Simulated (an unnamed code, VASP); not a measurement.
## Two plane-wave programs on Ni

```
Ni
1.0
    -1.40456    1.40456    1.40456
     1.40456   -1.40456    1.40456
     1.40456    1.40456   -1.40456
Ni
1
Direct
  0.00000 0.00000 0.00000
```

Alike in both runs: task single point; functional PBEsol; k mesh 22 × 22 × 22; occupations gaussian, width 0.1 eV; collinear spin.

```csv
,VASP,unnamed code
version,VASP 6.6.1,unnamed code
potentials or method,"VASP PAW PBE potentials, release 64 (Ni)","scalar-relativistic, plane waves, PAW"
plane-wave cutoff (eV),520,420
valence electrons in the cell,10,18
```

VASP gave:

```
gap on the k mesh at the Fermi level (eV)                     : none
pressure (GPa)                                                : -11.1
net moment per atom (μB)                                      : 0.55
size of the moment on the site where the two differ most (μB) : 0.56
```

Question: What did the unnamed code give for the same quantities?

Answer: gap on the k mesh at the Fermi level (eV): none; pressure (GPa): -11.2; net moment per atom (μB): 0.56; size of the moment on the site where the two differ most (μB): 0.59.

VASP's potentials were made for PBE, not for PBEsol. Site moments also hang on the region over which each program counts them. A gap of «none» marks a metal or a gap that the smearing closes. VASP's potentials hold 10 valence electrons a cell and the unnamed code's 18, so a difference there can come from the potentials and not from the codes.

Run times:

|  | VASP | unnamed code |
| --- | --- | --- |
| wall time | not given | 26 s |
| run on | 1 core | 1 thread |
| processor | Intel Xeon 6975P-C (Granite Rapids) | Intel Xeon at 2.5 GHz (Skylake/Cascade Lake) |
| launch command | `mpirun -np 1 vasp_std > vasp.out` | `dft run input.yaml --threads 1 --pin off --max-ram 2560MiB --backend cpu --events-out ev --progress --plain --runs-dir out` |

Each time is that of a single run on a shared host, so it is rough. A time includes anything else that the run computed. The unnamed code was a development build. These times show the scale of the cost.
